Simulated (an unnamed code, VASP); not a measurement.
Two plane-wave programs on SrO

File INCAR:

```
SYSTEM = SrO
  PREC = Accurate
  ENCUT = 1340
  EDIFF = 1E-6
  ISMEAR = 0
  SIGMA = 0.1
  LREAL = .False.
  LASPH = .True.
  NELM = 120
  ALGO = Normal
  ISIF = 2
  LWAVE = .False.
  LCHARG = .False.
  GGA = PE
  NBANDS = 24
  GGA_COMPAT = .False.
```

The input KPOINTS:

```
regular mesh
0
Gamma
  6 6 2
  0 0 0
```

Contents of POSCAR:

```
SrO
1.0
    3.2368138900      0.0000000000      0.0000000000
   -1.6184069400      2.8031630500      0.0000000000
    0.0000000000      0.0000000000      7.8378640900
Sr O
2 2
Direct
    0.0000000000      0.0000000000      0.7992355400
    0.0000000000      0.0000000000      0.2007644600
    0.3333333300      0.6666666700      0.0000000000
    0.6666666700      0.3333333300      0.0000000000
```

Input for the unnamed code:

```yaml
crystal:
  lattice:
    - [3.23681389, 0.0, 0.0]
    - [-1.61840694, 2.80316305, 0.0]
    - [0.0, 0.0, 7.83786409]
  atoms:
    - { symbol: Sr, position: [0.0, 0.0, 0.79923554] }
    - { symbol: Sr, position: [0.0, 0.0, 0.20076446] }
    - { symbol: O, position: [0.33333333, 0.66666667, 0.0] }
    - { symbol: O, position: [0.66666667, 0.33333333, 0.0] }
basis:
  ecutwfc: 420
kpoints:
  mp_grid: { grid: [6, 6, 2] }
hamiltonian:
  xc: pbe
scf:
  occupations: { method: gaussian, width: 0.1 }
  lower_state_search: "off"
output:
  forces: true
  stress: true
  eigenvalues: true
```

Alike in both runs: task single point; functional PBE; k mesh 6 × 6 × 2; occupations gaussian, width 0.1 eV; no spin polarisation.

|  | VASP | unnamed code |
| --- | --- | --- |
| version | VASP 6.6.1 | unnamed code |
| potentials or method | VASP PAW PBE potentials, release 64 (Sr_sv, O_h) | scalar-relativistic, plane waves, PAW |
| plane-wave cutoff (eV) | 1340 | 420 |
| valence electrons in the cell | 32 | 32 |

|  | VASP | unnamed code | unnamed code less VASP |
| --- | --- | --- | --- |
| gap on the k mesh at the Fermi level (eV) | none | none | - |
| rms of the force components (eV/Å) | 0.235 | 0.166 | -0.0690 |

Atom by atom the forces differ by 0.069 eV/Å (rms over components). A gap of «none» marks a metal or a gap that the smearing closes.

The k mesh is coarse, so the values compare programs but aren't converged.

How long it took:

- unnamed code: 1.7 s of wall time on 1 thread of an Arm Neoverse V1, started by `dft run input.yaml --threads 1 --pin off --max-ram 2048MiB --backend cpu --events-out ev --progress --plain --runs-dir out`.

Each run was timed once on a host shared with other jobs, which can slow it. A run may also have computed things that aren't shown. The unnamed code was a development build. These times show the scale of the cost.
